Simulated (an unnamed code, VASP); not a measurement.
# InP in VASP and in the unnamed code

```xyz
4
Lattice="4.2025 0.0000 0.0000 -2.1012 3.6395 0.0000 0.0000 0.0000 18.5081" Properties=species:S:1:pos:R:3 pbc="T T T"
In    0.0000    2.4263    5.0040
In    0.7004    5.2570    9.5681
P     2.1012    1.2132    4.5000
P     2.8017    4.0438    9.0640
```

Alike in both runs: task single point; functional PBE; dispersion D3(BJ); k mesh 9 × 9 × 1; occupations gaussian, width 0.05 eV; no spin polarisation.

|  | VASP | unnamed code |
| --- | --- | --- |
| version | VASP 6.6.1 | unnamed code |
| potentials or method | VASP PAW PBE potentials, release 64 (In_d, P), cutoff 400 eV | scalar-relativistic, plane waves, PAW |
| valence electrons in the cell | 36 | 36 |

```csv
,VASP,unnamed code,unnamed code less VASP
gap on the k mesh at the Fermi level (eV),0.30,0.29,-0.017
least direct gap on the mesh (eV),0.45,0.45,-0.004
rms of the force components (eV/Å),0.039,0.040,+0.0005
```

How long it took:

- unnamed code: 31 s of wall time on 1 thread of an Arm Neoverse N1, started by `dft run input.yaml --threads 1 --pin off --max-ram 3072MiB --backend cpu --events-out ev --progress --plain --runs-dir out`.

Each run was timed once on a shared host, so it is rough. A run may also have computed things that aren't shown. The unnamed code was a development build. These times show the scale of the cost.
